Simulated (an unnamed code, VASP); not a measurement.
## Al9N in VASP and in the unnamed code

```
CELL_PARAMETERS angstrom
5.70709 0.00000 0.00000
-1.42677 9.70148 0.00000
0.00000 0.00000 22.79037
ATOMIC_POSITIONS crystal
Al 0.26622 0.06489 0.17551
Al 0.76622 0.06489 0.17551
Al 0.33548 0.34192 0.21920
Al 0.83548 0.34192 0.21920
Al 0.14933 0.59733 0.22794
Al 0.64933 0.59733 0.22794
Al 0.46318 0.85274 0.23668
Al 0.96318 0.85274 0.23668
Al 0.03198 0.12771 0.28083
Al 0.53198 0.12771 0.28083
Al 0.09979 0.40422 0.33011
Al 0.59979 0.40422 0.33011
Al 0.41440 0.65967 0.33698
Al 0.91440 0.65967 0.33698
Al 0.22631 0.91108 0.34493
Al 0.72631 0.91108 0.34493
Al 0.29624 0.18141 0.38571
Al 0.79624 0.18141 0.38571
N 0.37994 0.91108 0.42081
N 0.57268 0.91108 0.42081
```

Alike in both runs: task single point; functional PBE; k mesh 5 × 3 × 1; occupations gaussian, width 0.1 eV; no spin polarisation.

|  | VASP | unnamed code |
| --- | --- | --- |
| version | VASP 6.6.1 | unnamed code |
| potentials or method | VASP PAW PBE potentials, release 64 (Al, N_h) | scalar-relativistic, plane waves, PAW |
| plane-wave cutoff (eV) | 1000 | 420 |
| valence electrons in the cell | 64 | 64 |

VASP gave:

```
gap on the k mesh at the Fermi level (eV) : none
rms of the force components (eV/Å)        : 1.760
```

Problem. What did the unnamed code give for the same quantities?

Solution. gap on the k mesh at the Fermi level (eV): none; rms of the force components (eV/Å): 1.723.

Atom by atom the forces differ by 0.038 eV/Å (rms over components). A gap of «none» marks a metal or a gap that the smearing closes. With one functional, cell and mesh, what is left measures potentials, basis and numerics.

Time and hardware:

|  | VASP | unnamed code |
| --- | --- | --- |
| wall time | not given | 26 s |
| run on | 1 core | 1 thread |
| processor | AMD EPYC 9R45 (Zen 5) | AMD EPYC 9R45 (Zen 5) |
| launch command | `mpirun -np 1 vasp_std > vasp.out` | `dft run input.yaml --threads 1 --pin off --max-ram 3072MiB --backend cpu --events-out ev --progress --plain --runs-dir out` |

Each run was timed once on a host shared with other jobs, which can slow it. A run may also have computed things that aren't shown. The unnamed code was a development build.
